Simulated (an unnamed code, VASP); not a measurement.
## One calculation of LiHF2, two programs

```xyz
4
Lattice="2.4860 -1.4411 -0.2303 2.4860 1.4434 -0.2447 -2.8576 -0.0231 4.6222" Properties=species:S:1:pos:R:3 pbc="T T T"
Li    0.0000    0.0000    0.0000
H    -1.4288   -0.0116    2.3111
F    -1.2976   -0.0172    3.4398
F     3.4120   -0.0035    0.7074
```

Change from the starting cell: strain -0.0100 x Voigt [0, 0, 0, 1, 0, 0], atoms carried along.

Alike in both runs: task single point; functional LDA; k mesh 10 × 10 × 6; occupations gaussian, width 0.05 eV; no spin polarisation.

|  | VASP | unnamed code |
| --- | --- | --- |
| version | VASP 6.6.1 | unnamed code |
| potentials or method | VASP PAW LDA potentials, release 64 (Li_sv, H, F), cutoff 520 eV | scalar-relativistic, plane waves, PAW |
| valence electrons in the cell | 18 | 18 |

VASP gave:

| Item | Value |
| --- | --- |
| gap on the k mesh at the Fermi level (eV) | 8.21 |
| least direct gap on the mesh (eV) | 8.44 |
| rms of the force components (eV/Å) | 0.040 |

Which values does the unnamed code return?

gap on the k mesh at the Fermi level (eV): 8.24; least direct gap on the mesh (eV): 8.48; rms of the force components (eV/Å): 0.009.

LDA's correlation is that of Perdew and Zunger in VASP and of Perdew and Wang (1992) in the unnamed code. Atom by atom the forces differ by 0.039 eV/Å (rms over components).

Noted on VASP's run: the cutoff is short for stress, so the pressure is rough.
